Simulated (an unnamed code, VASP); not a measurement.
# Two plane-wave programs on Mo

```
Mo
1.0
     0.00000   -3.15043    3.15043
     3.15043   -3.15043    0.00000
     3.15043    0.00000    3.15043
Mo
4
Direct
  0.00000 0.00000 0.00000
  0.25000 0.25000 0.25000
  0.50000 0.50000 0.50000
  0.75000 0.75000 0.75000
```

Alike in both runs: functional r2SCAN; k mesh 12 × 12 × 12; occupations gaussian, width 0.1 eV; no spin polarisation.

The unnamed code relaxed the structure, and its values are those at the end. VASP's run is a single point on that final structure, the one shown.

|  | VASP | unnamed code |
| --- | --- | --- |
| version | VASP 6.6.1 | unnamed code |
| potentials or method | VASP PAW PBE potentials, release 64 (Mo_sv) | scalar-relativistic, plane waves, PAW |
| plane-wave cutoff (eV) | 520 | 500 |
| valence electrons in the cell | 56 | 56 |

|  | VASP | unnamed code | unnamed code less VASP |
| --- | --- | --- | --- |
| gap on the k mesh at the Fermi level (eV) | none | none | - |
| pressure (GPa) | 1.3 | 0.1 | -1.15 |

VASP's potentials were made for PBE, not for r2SCAN. A gap of «none» marks a metal or a gap that the smearing closes.

How long it took:

|  | unnamed code | VASP |
| --- | --- | --- |
| wall time | 47 s | not given |
| run on | 1 thread | 1 core |
| processor | Arm Neoverse V2 | Intel Xeon Platinum 8375C (Ice Lake) |
| launch command | `dft run input.yaml --threads 1 --pin off --max-ram 2560MiB --backend cpu --events-out ev --progress --plain --runs-dir out` | `mpirun -np 1 vasp_std > vasp.out` |

Each run was timed once on a host shared with other jobs, which can slow it. The unnamed code's time covers its whole relaxation, of 2 steps. The unnamed code was a development build. These times show the scale of the cost.
